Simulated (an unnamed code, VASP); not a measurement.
## Al3Au: VASP beside the unnamed code

```
Au Al
1.0
    -2.02533    2.02533    4.05660
     2.02533   -2.02533    4.05660
     2.02533    2.02533   -4.05660
Au Al
1 3
Direct
  0.00708 0.99517 0.00214
  0.50900 0.50760 0.99975
  0.25261 0.75989 0.49439
  0.73829 0.24193 0.48663
```

Change from the starting cell: atoms moved at random, drawn with an rms of 0.05 Å.

Alike in both runs: task single point; functional PBEsol; k mesh 9 × 9 × 9; occupations fermi-dirac, width 0.05 eV; no spin polarisation.

```csv
,VASP,unnamed code
version,VASP 6.6.1,unnamed code
potentials or method,"VASP PAW PBE potentials, release 64 (Au, Al), cutoff 520 eV","all-electron LAPW, scalar-relativistic"
```

VASP gave:

```
gap on the k mesh at the Fermi level (eV)                     : none
pressure (GPa)                                                : -2.5
traceless stress, the component that is largest in VASP (GPa) : 0.43
rms of the force components (eV/Å)                            : 0.112
```

**Question.** Which values does the unnamed code return?

**Answer.** gap on the k mesh at the Fermi level (eV): none; pressure (GPa): -2.4; traceless stress, the component that is largest in VASP (GPa): 0.44; rms of the force components (eV/Å): 0.111.

VASP's potentials were made for PBE, not for PBEsol. Atom by atom the forces differ by 0.001 eV/Å (rms over components). A gap of «none» marks a metal or a gap that the smearing closes. The unnamed code ran all-electron here, and VASP with PAW potentials.

Spin-orbit coupling is off throughout.

Cost of the runs:

- unnamed code: 55 s of wall time on 2 threads of an AMD EPYC 9R45 (Zen 5), started by `dft run input.yaml --threads 2 --pin off --max-ram 8192MiB --backend cpu --events-out ev --progress --plain --runs-dir out`.

Each run was timed once on a host shared with other jobs, which can slow it. A time includes anything else that the run computed. The unnamed code was a development build.
